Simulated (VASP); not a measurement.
Set up this calculation in VASP 6.6.1, as the native input.

```yaml
Task: single point
Functional: LDA
Potentials_or_basis: VASP PAW LDA potentials, release 64 (C_h, O_h)
Cutoff: 1000 eV
k_mesh: 2 × 2 × 1
Occupations: gaussian, width 0.05 eV
Spin: no spin polarisation
Dipole_correction: no
Further_INCAR_settings: LREAL = Auto; ALGO = Normal; EDIFF = 1e-06; NBANDS = 57; NELMDL = -8
```

The structure of C19O lies in POSCAR:

```
C19O
1.0
    7.3980000000      0.0000000000      0.0000000000
   -3.6990000000      6.4068560000      0.0000000000
    0.0000000000      0.0000000000     12.0000000000
C O
19 1
Direct
    0.0025423924      0.0019969233      0.0739881667
    0.2236485837      0.1125461537      0.0738108333
    0.0028175455      0.3333788055      0.0739770833
    0.2234075692      0.4437199775      0.0739772500
    0.0006292094      0.6665144339      0.0739139167
    0.2255970733      0.7789748981      0.0738120833
    0.3361263599      0.0000853773      0.0736757500
    0.5567703808      0.1103599020      0.0738615000
    0.3339811801      0.3331791756      0.0739558333
    0.5589488831      0.4456685151      0.0739775000
    0.3359539250      0.6687123919      0.0739778333
    0.5569837305      0.7792664608      0.0740180833
    0.6672510343     -0.0002256957      0.0739845833
    0.8922333273      0.1123109369      0.0740057500
    0.6692170173      0.3353407662      0.0739187500
    0.8903401338      0.4458692376      0.0739739167
    0.6694579824      0.6667510554      0.0740400833
    0.8900628876      0.7770419688      0.0740129167
    0.3991467155      0.9109814549      0.3093761667
    0.3013804130      0.9566002420      0.3614081667
```

These files were run (other wordings do the same):

INCAR

```
PREC = Accurate
ENCUT = 1000
EDIFF = 1E-6
ISMEAR = 0
SIGMA = 0.05
LREAL = Auto
LASPH = T
NELM = 120
ALGO = Normal
ISIF = 2
LWAVE = F
LCHARG = F
GGA = CA
NBANDS = 57
GGA_COMPAT = F
NELMDL = -8
```

KPOINTS

```
regular mesh
0
Gamma
  2 2 1
```

Potentials or basis: VASP PAW LDA potentials, release 64 (C_h, O_h).

Launch:

```console
$ cat potpaw_LDA.64/C_h/POTCAR potpaw_LDA.64/O_h/POTCAR > POTCAR
$ mpirun -np 1 vasp_std > vasp.out
```

It gave:

The largest force is 0.239 eV/Å and the band gap on the k mesh is 0.23 eV.

Caveat: the k points lie up to 0.49 Å⁻¹ apart; there is no dipole correction, which matters where the two faces differ.

It took 8.6 min on 1 thread of Intel(R) Xeon(R) 6975P-C (Granite Rapids), on a shared host, peak memory 1 GiB.
